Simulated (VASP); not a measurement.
Wanted: the native input for a VASP 6.6.1 run.

```
Task                   : single point
Functional             : PBE
Potentials or basis    : VASP PAW PBE potentials, release 64 (Gd)
Cutoff                 : 600 eV
k mesh                 : 10 × 10 × 10
Occupations            : fermi-dirac, width 0.05 eV
Spin                   : collinear spin, ferromagnetic start
Starting moments       : [7.0] μB
Dipole correction      : no
Further INCAR settings : ALGO = Normal; EDIFF = 1e-06; NBANDS = 19
```

The structure of Gd lies in POSCAR:

```
Gd
1.0
    3.1942133354      0.0000000000      0.0000000000
    0.0000000000      3.1942133354      0.0000000000
    0.0000000000      0.0000000000      3.1942133354
Gd
1
Direct
    0.0000000000      0.0000000000      0.0000000000
```

This isn't the form of Gd at room conditions, which is hcp.

One way to write it, as run:

INCAR

```
  PREC = Accurate
  ENCUT = 600
  EDIFF = 1E-6
  ISMEAR = -1
  SIGMA = 0.05
  LREAL = F
  LASPH = T
  NELM = 200
  ALGO = Normal
  ISIF = 2
  LWAVE = F
  LCHARG = F
  ISPIN = 2
  MAGMOM = 7
  LORBIT = 11
  LMAXMIX = 6
  GGA = PE
  NBANDS = 19
  GGA_COMPAT = F
```

KPOINTS

```
regular mesh
0
Gamma
  10 10 10
```

Potentials or basis: VASP PAW PBE potentials, release 64 (Gd).

Launch:

```console
$ cat potpaw_PBE.64/Gd/POTCAR > POTCAR
$ mpirun -np 1 vasp_std > vasp.out
```

It gave:

The pressure is 1.6 GPa and the net moment is 7.87 μB per cell. The site moments are Gd +7.16 μB. The valence electrons inside the program's atomic spheres are Gd 15.29.

Wall time 4.1 min on 1 thread of Oxide Virtual Turin-like Processor, with other jobs on the host, peak memory 0.19 GiB.
